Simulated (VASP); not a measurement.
# NaB12 (I4/mmm) in VASP: single point with PBE

Aim: the single point of NaB12 with PBE.

Everything below comes from runs of VASP 6.6.1. Logs are shortened: lines on timing, memory, paths and dates and some standing lists are left out, and cuts for length are marked.

## Step 1: The cell of the first run

Symmetry: I4/mmm, No. 139, tetragonal system. Conventional cell: a = 6.076 Å, b = 6.076 Å, c = 6.063 Å, α = 90.00°, β = 90.00°, γ = 90.00°. Within 3.0 Å of Na (site symmetry 4/mmm) lie 8 B at 2.26 Å. B (site symmetry m) has 4 B at 1.47 to 1.94 Å within 2.0 Å. Within 1.9 Å of B (site symmetry m2m) lie 4 B at 1.45 to 1.47 Å.

The cell was generated, and may not be a known phase.

## Step 2: Single point, PBE

INCAR

```
PREC = Accurate
ENCUT = 500
EDIFF = 1E-6
ISMEAR = 0
SIGMA = 0.1
LREAL = F
LASPH = T
NELM = 120
ALGO = Normal
ISIF = 2
LWAVE = F
LCHARG = T
GGA = PE
LELF = T
LVHAR = T
NBANDS = 34
GGA_COMPAT = F
```

KPOINTS

```
Automatic mesh
0
Gamma
  4 4 4
```

POSCAR

```
NaB12
1.0
   -3.0380914100      3.0380914100      3.0316195900
    3.0380914100     -3.0380914100      3.0316195900
    3.0380914100      3.0380914100     -3.0316195900
Na B
1 12
Direct
    0.5000000000      0.5000000000      0.0000000000
    0.3512513900      0.1593977200      0.5106491100
    0.6487486100      0.8406022800      0.4893508900
    0.1593977200      0.6487486100      0.8081463300
    0.8406022800      0.3512513900      0.1918536700
    0.3512513900      0.8406022800      0.1918536700
    0.6487486100      0.1593977200      0.8081463300
    0.1593977200      0.3512513900      0.5106491100
    0.8406022800      0.6487486100      0.4893508900
    0.0000000000      0.8316952000      0.8316952000
    0.0000000000      0.1683048000      0.1683048000
    0.8316952000      0.0000000000      0.8316952000
    0.1683048000      0.0000000000      0.1683048000
```

Potentials or basis: VASP PAW PBE potentials, release 64 (Na_pv, B).

Started as:

```console
cat potpaw_PBE.64/Na_pv/POTCAR potpaw_PBE.64/B/POTCAR > POTCAR
mpirun -np 1 vasp_std > vasp.out
```

OUTCAR:

```text
PREC = Accurate
   ENCUT = 500
   EDIFF = 1E-6
   ISMEAR = 0
   LREAL = F
   LASPH = T
   NELM = 120
   ISIF = 2
   GGA = PE

 ion  position               nearest neighbor table
   1  0.500  0.500  0.000-   2 2.26   3 2.26   4 2.26   5 2.26   6 2.26   7 2.26   8 2.26   9 2.26

   2  0.351  0.159  0.511-  13 1.47   8 1.65   7 1.81   6 1.94  11 2.13   1 2.26
   3  0.649  0.841  0.489-  12 1.47   9 1.65   6 1.81   7 1.94  10 2.13   1 2.26
   4  0.159  0.649  0.808-  10 1.47   6 1.65   8 1.81   9 1.94  13 2.13   1 2.26
   5  0.841  0.351  0.192-  11 1.47   7 1.65   9 1.81   8 1.94  12 2.13   1 2.26
   6  0.351  0.841  0.192-  13 1.47   4 1.65   3 1.81   2 1.94  10 2.13   1 2.26
   7  0.649  0.159  0.808-  12 1.47   5 1.65   2 1.81   3 1.94  11 2.13   1 2.26
   8  0.159  0.351  0.511-  11 1.47   2 1.65   4 1.81   5 1.94  13 2.13   1 2.26
   9  0.841  0.649  0.489-  10 1.47   3 1.65   5 1.81   4 1.94  12 2.13   1 2.26
  10  0.000  0.832  0.832-  12 1.45  13 1.45   4 1.47   9 1.47  11 2.05   3 2.13   6 2.13
  11  0.000  0.168  0.168-  12 1.45  13 1.45   5 1.47   8 1.47  10 2.05   2 2.13   7 2.13
  12  0.832  0.000  0.832-  10 1.45  11 1.45   3 1.47   7 1.47  13 2.05   9 2.13   5 2.13
  13  0.168  0.000  0.168-  10 1.45  11 1.45   2 1.47   6 1.47  12 2.05   8 2.13   4 2.13

  LATTYP: Found a body centered tetragonal cell.
 ALAT       =     6.0761828200
 C/A-ratio  =     0.9978697744

  Lattice vectors:

 A1 = (  -3.0380914100,   3.0380914100,   3.0316195900)
 A2 = (   3.0380914100,  -3.0380914100,   3.0316195900)
 A3 = (   3.0380914100,   3.0380914100,  -3.0316195900)

Analysis of symmetry for initial positions (statically):
=====================================================================
 Subroutine PRICEL returns:
 Original cell was already a primitive cell.

 Routine SETGRP: Setting up the symmetry group for a
 body centered tetragonal supercell.

 Subroutine GETGRP returns: Found 16 space group operations
 (whereof 16 operations were pure point group operations)
 out of a pool of 16 trial point group operations.

The static configuration has the point symmetry D_4h.

Analysis of symmetry for dynamics (positions and initial velocities):
=====================================================================
 Subroutine PRICEL returns:
 Original cell was already a primitive cell.

 Routine SETGRP: Setting up the symmetry group for a
 body centered tetragonal supercell.

 Subroutine GETGRP returns: Found 16 space group operations
 (whereof 16 operations were pure point group operations)
 out of a pool of 16 trial point group operations.

The dynamic configuration has the point symmetry D_4h.

 Subroutine INISYM returns: Found 16 space group operations
 (whereof 16 operations are pure point group operations),
 and found     1 'primitive' translations

----------------------------------------------------------------------------------------

                                     Primitive cell

  volume of cell :     111.9274

  direct lattice vectors                    reciprocal lattice vectors
    -3.038091410  3.038091410  3.031619590     0.000000000  0.164577010  0.164928344
     3.038091410 -3.038091410  3.031619590     0.164577010  0.000000000  0.164928344
     3.038091410  3.038091410 -3.031619590     0.164577010  0.164577010  0.000000000

  length of vectors
     5.258394828  5.258394828  5.258394828     0.232995603  0.232995603  0.232747039

  position of ions in fractional coordinates (direct lattice)
     0.500000000  0.500000000  0.000000000
     0.351251390  0.159397720  0.510649110
     0.648748610  0.840602280  0.489350890
     0.159397720  0.648748610  0.808146330
     0.840602280  0.351251390  0.191853670
     0.351251390  0.840602280  0.191853670
     0.648748610  0.159397720  0.808146330
     0.159397720  0.351251390  0.510649110
     0.840602280  0.648748610  0.489350890
     0.000000000  0.831695200  0.831695200
     0.000000000  0.168304800  0.168304800
     0.831695200  0.000000000  0.831695200
     0.168304800  0.000000000  0.168304800

[... 27 lines left out ...]
     0.000000000  0.041144252  0.041232086     0.250000000 -0.000000000  0.000000000
     0.041144252  0.000000000  0.041232086    -0.000000000  0.250000000  0.000000000
     0.041144252  0.041144252  0.000000000     0.000000000  0.000000000  0.250000000

  Length of vectors
     0.058248901  0.058248901  0.058186760

  Shift w.r.t. Gamma in fractional coordinates (k-lattice)
     0.000000000  0.000000000  0.000000000

 Subroutine IBZKPT returns following result:
 ===========================================

 Found     13 irreducible k-points:

 Following reciprocal coordinates:
            Coordinates               Weight
  0.000000  0.000000  0.000000      1.000000
  0.250000  0.000000  0.000000      8.000000
  0.500000  0.000000  0.000000      4.000000
  0.250000  0.250000  0.000000      8.000000
  0.500000  0.250000  0.000000     16.000000
 -0.250000  0.250000  0.000000      4.000000
  0.500000  0.500000  0.000000      2.000000
  0.250000  0.250000  0.250000      2.000000
 -0.250000  0.250000  0.250000      4.000000
  0.500000  0.500000  0.250000      4.000000
 -0.250000  0.500000  0.250000      8.000000
 -0.250000 -0.250000  0.250000      2.000000
  0.500000  0.500000  0.500000      1.000000
   k-points           NKPTS =     13   k-points in BZ     NKDIM =     13   number of bands    NBANDS=     34
   number of dos      NEDOS =    301   number of ions     NIONS =     13
   total plane-waves  NPLWV =  64000
   dimension x,y,z NGX =    40 NGY =   40 NGZ =   40
   dimension x,y,z NGXF=    80 NGYF=   80 NGZF=   80
   ions per type =               1  12
   NGX,Y,Z   is equivalent  to a cutoff of  12.65, 12.65, 12.65 a.u.
   NGXF,Y,Z  is equivalent  to a cutoff of  25.29, 25.29, 25.29 a.u.
 SYSTEM =  unknown system
   PREC   = accura    normal or accurate (medium, high low for compatibility)
   ISTART =      0    job   : 0-new  1-cont  2-samecut
   ICHARG =      2    charge: 1-file 2-atom 10-const
   ISPIN  =      1    spin polarized calculation?
   LNONCOLLINEAR =      F non collinear calculations
   LSORBIT =      F    spin-orbit coupling
   LASPH  =      T    aspherical Exc in radial PAW
   ENCUT  =  500.0 eV  36.75 Ry    6.06 a.u.   9.59  9.59  9.59*2*pi/ulx,y,z
   NELM   =    120;   NELMIN=  2; NELMDL= -5     # of ELM steps
   EDIFF  = 0.1E-05   stopping-criterion for ELM
   LREAL  =      F    real-space projection
   EDIFFG = 0.1E-04   stopping-criterion for IOM
   NSW    =      0    number of steps for IOM
   IBRION =     -1    ionic relax: 0-MD 1-quasi-New 2-CG
   NFREE  =      0    steps in history (QN), initial steepest desc. (CG)
   ISIF   =      2    stress and relaxation
   ISYM   =      2    0-nonsym 1-usesym 2-fastsym
   POTIM  = 0.5000    time-step for ionic-motion
   TEBEG  =    0.0;   TEEND  =   0.0 temperature during run
   PSTRESS=    0.0 pullay stress
   NELECT =      43.0000    total number of electrons
   NUPDOWN=      -1.0000    fix difference up-down
   EMIN   =  10.00;   EMAX   =-10.00  energy-range for DOS
   EFERMI =   0.00;   METHOD = LEGACY
   ISMEAR =     0;   SIGMA  =   0.10  broadening in eV -4-tet -1-fermi 0-gaus
   EFERMI_NEDOS =   21; number of points for ismear=-14 and -15
   IALGO  =     38    algorithm
   IMIX   =      4    mixing-type and parameters
     AMIX     =   0.40;   BMIX     =  1.00
     AMIX_MAG =   1.60;   BMIX_MAG =  1.00
  volume/ion in A,a.u.               =       8.61        58.10
  Fermi-wavevector in a.u.,A,eV,Ry     =   1.190106  2.248974 19.270632  1.416352
  Thomas-Fermi vector in A             =   2.326198
   LORBIT       =      0    0 simple, 1 ext, 2 COOP (PROOUT), +10 PAW based schemes
   GGA     = PE    functional components
   LHFCALC =     F    Hartree Fock is set to
   AEXX    =    0.0000 exact exchange contribution
   IVDW    =     0    specifies the selected vdW correction
   LEPSILON=     F    determine dielectric tensor
   LRPA    =     F    only Hartree local field effects (RPA)
 non-spin polarized calculation
 Gauss-broadening in eV      SIGMA  =   0.10
  energy-cutoff  :      500.00
  volume of cell :      111.93
 maximum number of plane-waves:      2899
 NGX is ok and might be reduce to    40

 number of electron      43.0000013 magnetization

 Free energy of the ion-electron system (eV)
  ---------------------------------------------------
  ext. energy  EPLUGINS =         0.00000000
  ---------------------------------------------------
  free energy    TOTEN  =       -62.58159997 eV

  energy without entropy =      -62.54968353  energy(sigma->0) =      -62.56564175

 E-fermi :   4.8312     XC(G=0): -10.6609

 val. band max:        4.8294182366   @ k =   0.0000   0.0000   0.0000
 cond. band min:       4.8347270198   @ k =   0.2500   0.2500   0.2500
 fundamental gap:      0.0053087832
 Fermi energy:         4.8312191951

 k-point     1 :       0.0000    0.0000    0.0000
  band No.  band energies     occupation
      1     -18.3724      2.00000
      2     -18.3724      2.00000
      3     -18.3024      2.00000
      4     -10.9750      2.00000
      5      -7.6398      2.00000
      6      -7.6398      2.00000
[... 457 lines left out ...]
     32      11.8892      0.00000
     33      11.8892      0.00000
 [bands above 33 left out]

------------------------ aborting loop because EDIFF is reached ----------------------------------------

  FORCE on cell =-STRESS in cart. coord.  units (eV):
  Direction    XX          YY          ZZ          XY          YZ          ZX
  --------------------------------------------------------------------------------------
  -------------------------------------------------------------------------------------
  Total       46.7097654     46.7097654      4.6012861      0.0000000     -0.0000000      0.0000000
  in kB      668.6239034    668.6239034     65.8648113      0.0000000     -0.0000000      0.0000000
  external PRESSURE =     467.7042060 kB  Pullay stress =       0.0000000 kB

 VOLUME and BASIS-vectors are now :
 -----------------------------------------------------------------------------
  energy-cutoff  :      500.00
  volume of cell :      111.93
      direct lattice vectors                 reciprocal lattice vectors
    -3.038091410  3.038091410  3.031619590     0.000000000  0.164577010  0.164928344
     3.038091410 -3.038091410  3.031619590     0.164577010  0.000000000  0.164928344
     3.038091410  3.038091410 -3.031619590     0.164577010  0.164577010  0.000000000

 POSITION                                       TOTAL-FORCE (eV/Angst)
 -----------------------------------------------------------------------------------
      0.00000      0.00000      3.03162         0.000000      0.000000      0.000000
      0.96853      2.13427      0.00000         0.492808      4.297809      0.000000
      2.06956      0.90382      3.03162        -0.492808     -4.297809     -0.000000
      3.94192      0.96853      0.00000        -4.297809      0.492808     -0.000000
     -0.90382      2.06956      3.03162         4.297809     -0.492808      0.000000
      2.06956     -0.90382      3.03162        -0.492808      4.297809      0.000000
      0.96853      3.94192      0.00000         0.492808     -4.297809     -0.000000
      2.13427      0.96853      0.00000         4.297809      0.492808      0.000000
      0.90382      2.06956      3.03162        -4.297809     -0.492808     -0.000000
      5.05353      0.00000      0.00000        -0.999619      0.000000      0.000000
      1.02265      0.00000      0.00000         0.999619      0.000000     -0.000000
      0.00000      5.05353      0.00000         0.000000     -0.999619      0.000000
      0.00000      1.02265      0.00000         0.000000      0.999619     -0.000000
 -----------------------------------------------------------------------------------
    total drift:                               -0.000000     -0.000000     -0.000000

  FREE ENERGIE OF THE ION-ELECTRON SYSTEM (eV)
  ---------------------------------------------------
  free  energy   TOTEN  =       -62.5815999745 eV

  energy  without entropy=      -62.5496835340  energy(sigma->0) =      -62.56564175
```

Run time: 49 s. Hardware: 1 thread of Intel Xeon 8481C, shared host; peak memory 0.24 GiB.

What came out:

```yaml
Free_energy: -62.5816 eV
Pressure: 46.8 GPa
Largest_force: 4.326 eV/Å
Band_gap_on_the_k_mesh: zero (an odd number of electrons rules out a gap without spin polarisation)
```

Forces in eV/Å, atoms in the order of the input:
```
Na   0.000  0.000  0.000
B    0.493  4.298  0.000
B   -0.493 -4.298  0.000
B   -4.298  0.493  0.000
B    4.298 -0.493  0.000
B   -0.493  4.298  0.000
B    0.493 -4.298  0.000
B    4.298  0.493  0.000
B   -4.298 -0.493  0.000
B   -1.000  0.000  0.000
B    1.000  0.000  0.000
B    0.000 -1.000  0.000
B    0.000  1.000  0.000
```

Stress tensor (GPa, compression positive):
```
66.86  0.00  0.00
 0.00 66.86  0.00
 0.00  0.00  6.59
```

Caveat: the k points lie up to 0.37 Å⁻¹ apart, too coarse for converged energies and pressures of a metal; an odd number of electrons without spin polarisation forces a metal; a magnetic or distorted state may lie lower.
